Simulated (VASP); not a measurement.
Set up this calculation in VASP 6.6.1, as the native input.

```yaml
Task: single point
Functional: PBEsol
Dispersion: D4
Potentials_or_basis: VASP PAW PBE potentials, release 64 (Se, Mo_sv, S)
Cutoff: 400 eV
k_mesh: 12 × 12 × 1
Occupations: gaussian, width 0.04 eV
Spin: no spin polarisation
Dipole_correction: yes
Further_INCAR_settings: ALGO = Normal; EDIFF = 1e-06; NBANDS = 20; NELMDL = -8
```

The structure of MoSeS (v_f.b) lies in POSCAR:

```
MoSeS
1.0
    3.1580815252      0.0000000000      0.0000000000
   -1.5790407626      2.7349788280      0.0000000000
    0.0000000000      0.0000000000     24.5400000000
Se Mo S
1 1 1
Direct
    0.3333333333      0.6666666667      0.5573926228
    0.6666666667      0.3333333333      0.6271616779
    0.3333333333      0.6666666667      0.6897977535
```

These files were run (other wordings do the same):

INCAR

```
SYSTEM = MoSeS
ALGO = Normal
DIPOL = 0.5 0.5 0.625
EDIFF = 1E-6
ENCUT = 400
GGA = PS
GGA_COMPAT = .False.
IDIPOL = 3
ISIF = 2
ISMEAR = 0
IVDW = 13
LASPH = .True.
LCHARG = .False.
LDIPOL = .True.
LREAL = .False.
LWAVE = .False.
NBANDS = 20
NELM = 120
NELMDL = -8
PREC = Accurate
SIGMA = 0.04
```

KPOINTS

```
k-points
0
Gamma
  12 12 1
  0 0 0
```

Potentials or basis: VASP PAW PBE potentials, release 64 (Se, Mo_sv, S).

The run is started by

```console
$ cat potpaw_PBE.64/Se/POTCAR potpaw_PBE.64/Mo_sv/POTCAR potpaw_PBE.64/S/POTCAR > POTCAR
$ mpirun -np 1 vasp_std > vasp.out
```

Results of the run:

* Largest force: 0.043 eV/Å
* Band gap on the k mesh: 1.69 eV, indirect (least direct gap 1.87 eV)
* Dispersion energy per atom: -0.183 eV

Caveat: the PAW data sets were made with another functional, which shifts forces and pressure a little.

Wall time 3.2 min on 1 thread of AMD EPYC 7R43 64-Core Processor (Zen 3), with other jobs on the host, peak memory 0.25 GiB.
